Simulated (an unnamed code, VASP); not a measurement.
OsSe in VASP and in the unnamed code

```
Os Se
1.0
     0.00000    2.75464    2.75464
     2.75464    0.00000    2.75464
     2.75464    2.75464    0.00000
Os Se
1 1
Direct
  0.00000 0.00000 0.00000
  0.25000 0.25000 0.25000
```

Alike in both runs: task single point; functional PBE; k mesh 10 × 10 × 10; occupations gaussian, width 0.05 eV; non-collinear spin, spin-orbit coupling.

```csv
,VASP,unnamed code
version,VASP 6.6.1,unnamed code
potentials or method,"VASP PAW PBE potentials, release 64 (Os, Se)","plane waves, PAW"
plane-wave cutoff (eV),520,420
valence electrons in the cell,14,32
```

VASP gave:

| Property | Result |
| --- | --- |
| pressure (GPa) | 1.5 |
| net moment per atom (μB) | 0.00 |

Task: Which values does the unnamed code return?

Result: Pressure (GPa): 1.0; net moment per atom (μB): 0.00.

VASP's potentials hold 14 valence electrons a cell and the unnamed code's 32, so a difference there can come from the potentials and not from the codes. The unnamed code's warnings: seeded moment not kept, stress scf threshold loose.

Run times:

|  | VASP | unnamed code |
| --- | --- | --- |
| wall time | not given | 29 s |
| run on | 1 core | 2 threads |
| processor | Intel Xeon 8259CL | AMD EPYC 9R45 (Zen 5) |
| launch command | `mpirun -np 1 vasp_ncl > vasp.out` | `dft run input.yaml --threads 2 --pin off --max-ram 2662MiB --backend cpu --events-out ev --progress --plain --runs-dir out` |

Each run was timed once on a shared host, so it is rough. A time includes anything else that the run computed. The unnamed code was a development build.
